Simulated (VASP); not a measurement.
A run of VASP 6.6.1 is set up as follows.

The input INCAR:

```
SYSTEM = LaGaH5
PREC = Accurate ; ENCUT = 500
EDIFF = 1E-6 ; ISMEAR = 0
SIGMA = 0.1 ; LREAL = .FALSE.
LASPH = .TRUE. ; NELM = 200
ALGO = Normal ; ISIF = 2
LWAVE = .FALSE. ; LCHARG = .FALSE.
GGA = PE ; NBANDS = 24
GGA_COMPAT = .FALSE. ; LMAXMIX = 6
```

Contents of KPOINTS:

```
Automatic mesh
0
G
  6 6 4
  0 0 0
```

POSCAR

```
LaGaH5
1.0
    3.7179007100      0.0000000000      0.0000000000
    0.0000000000      3.7179007100      0.0000000000
    0.0000000000      0.0000000000      6.0108755200
La Ga H
1 1 5
Direct
    0.0000000000      0.0000000000      0.5000000000
    0.0000000000      0.0000000000      0.0000000000
    0.5000000000      0.5000000000      0.0000000000
    0.0000000000      0.5000000000      0.3019000000
    0.5000000000      0.0000000000      0.3019000000
    0.0000000000      0.5000000000      0.6981000000
    0.5000000000      0.0000000000      0.6981000000
```

Potentials or basis: VASP PAW PBE potentials, release 64 (La, Ga_d, H).

Run with:

```console
$ cat potpaw_PBE.64/La/POTCAR potpaw_PBE.64/Ga_d/POTCAR potpaw_PBE.64/H/POTCAR > POTCAR
$ mpirun -np 1 vasp_std > vasp.out
```

Task: Estimate the largest force.

Result: 0.857 eV/Å.

Task: What does it give for the band gap on the k mesh?

Result: Zero (an odd number of electrons rules out a gap without spin polarisation).

Task: Estimate the pressure.

Result: 6.8 GPa.

Forces on the atoms (eV/Å):
```
La   0.000  0.000  0.000
Ga   0.000  0.000  0.000
H    0.000  0.000  0.000
H    0.000  0.000 -0.857
H    0.000  0.000 -0.857
H    0.000  0.000  0.857
H    0.000  0.000  0.857
```

Caveat: the stress differs along the axes, from 5 to 11 GPa; spin-orbit coupling is left out, which moves the levels of the heavy elements; an odd number of electrons without spin polarisation forces a metal; a magnetic or distorted state may lie lower.

Time and hardware: the PBE single point behind this (7 atoms in its input) took 1.9 min of wall time on one MPI rank of Intel Xeon 8481C. The host was shared with other jobs, which can slow a run.
